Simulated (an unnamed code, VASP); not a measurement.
## GaAs: VASP beside the unnamed code

```
Ga As
1.0
     0.00000    2.84830    2.84830
     2.84830    0.00000    2.84830
     2.84830    2.84830    0.00000
Ga As
1 1
Direct
  0.00000 0.00000 0.00000
  0.75000 0.75000 0.75000
```

Alike in both runs: task single point; functional PBEsol; k mesh 12 × 12 × 12; no spin polarisation.

```csv
,VASP,unnamed code
version,VASP 6.6.1,unnamed code
potentials or method,"VASP PAW PBE potentials, release 64 (Ga_d, As)","scalar-relativistic, plane waves, PAW"
plane-wave cutoff (eV),520,420
occupations,"gaussian, width 0.01 eV",fixed
valence electrons in the cell,18,28
```

VASP gave:

```
gap on the k mesh at the Fermi level (eV) : 0.29
least direct gap on the mesh (eV)         : 0.29
pressure (GPa)                            : -1.2
```

Task: What did the unnamed code give for the same quantities?

Result: gap on the k mesh at the Fermi level (eV): 0.28; least direct gap on the mesh (eV): 0.28; pressure (GPa): -1.3.

VASP's potentials were made for PBE, not for PBEsol. VASP's potentials hold 18 valence electrons a cell and the unnamed code's 28, so a difference there can come from the potentials and not from the codes.

Run times:

|  | VASP | unnamed code |
| --- | --- | --- |
| wall time | not given | 7.2 s |
| run on | 1 core | 1 thread |
| processor | Intel Xeon Platinum 8259CL (Skylake/Cascade Lake) | Arm Neoverse V1 |
| launch command | `mpirun -np 1 vasp_std > vasp.out` | `dft run input.yaml --threads 1 --pin off --max-ram 3072MiB --backend cpu --events-out ev --progress --plain --runs-dir out` |

Each run was timed once on a shared host, so it is rough. A time includes anything else that the run computed. The unnamed code was a development build. These times show the scale of the cost.
